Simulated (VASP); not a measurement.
Set up this calculation in VASP 6.6.1, as the native input.

```
Task                   : single point
Functional             : r2SCAN
Potentials or basis    : VASP PAW PBE potentials, release 64 (Ir)
Cutoff                 : 520 eV
k mesh                 : 14 × 14 × 8
Occupations            : methfessel-paxton, width 0.1 eV
Spin                   : no spin polarisation
Dipole correction      : no
Further INCAR settings : ALGO = Normal; EDIFF = 1e-06; NBANDS = 16
```

The system is Ir.

```
Ir
1.0
     2.72877    0.00000    0.00000
    -1.36438    2.36318    0.00000
     0.00000    0.00000    4.42431
Ir
2
Cartesian
  1.3644 0.7877 3.3182
  0.0000 1.5755 1.1061
```

This isn't the form of Ir at room conditions, which is fcc.

One way to write it, as run:

POSCAR

```
Ir
1.0
    2.7287667110      0.0000000029      0.0000000000
   -1.3643833580      2.3631812913      0.0000000000
    0.0000000000      0.0000000000      4.4243115536
Ir
2
Direct
    0.6666666667      0.3333333333      0.7500000000
    0.3333333333      0.6666666667      0.2500000000
```

INCAR.step1

```
PREC = Accurate ; ENCUT = 520
ISMEAR = 1 ; SIGMA = 0.1
LREAL = F ; LASPH = T
NELM = 60 ; NBANDS = 16
GGA = PE ; ALGO = Normal
EDIFF = 1E-4 ; LWAVE = T
LCHARG = F
```

INCAR.step2

```
PREC = Accurate ; ENCUT = 520
EDIFF = 1E-6 ; ISMEAR = 1
SIGMA = 0.1 ; LREAL = F
LASPH = T ; NELM = 60
ALGO = Normal ; ISIF = 2
LWAVE = F ; LCHARG = T
METAGGA = R2SCAN ; LMIXTAU = T
LELF = T ; LVHAR = T
NBANDS = 16 ; ISTART = 1
```

KPOINTS

```
regular mesh
0
Gamma
  14 14 8
```

Potentials or basis: VASP PAW PBE potentials, release 64 (Ir).

Run with:

```sh
$ cat potpaw_PBE.64/Ir/POTCAR > POTCAR
$ cp INCAR.step1 INCAR
$ mpirun -np 1 vasp_std > vasp.out
$ cp INCAR.step2 INCAR
$ mpirun -np 1 vasp_std > vasp.out
```

It gave:

```yaml
Pressure: 2.5 GPa
Band_gap_on_the_k_mesh: zero (bands 9 and 10 overlap by 3.41 eV)
```

Caveat: the PAW data sets were made with another functional, which shifts forces and pressure a little; spin-orbit coupling is left out, which moves the levels of the heavy elements.

It took 2.7 min on 1 thread of AMD EPYC 7R13 Processor (Zen 3) (shared host), peak memory 0.15 GiB.
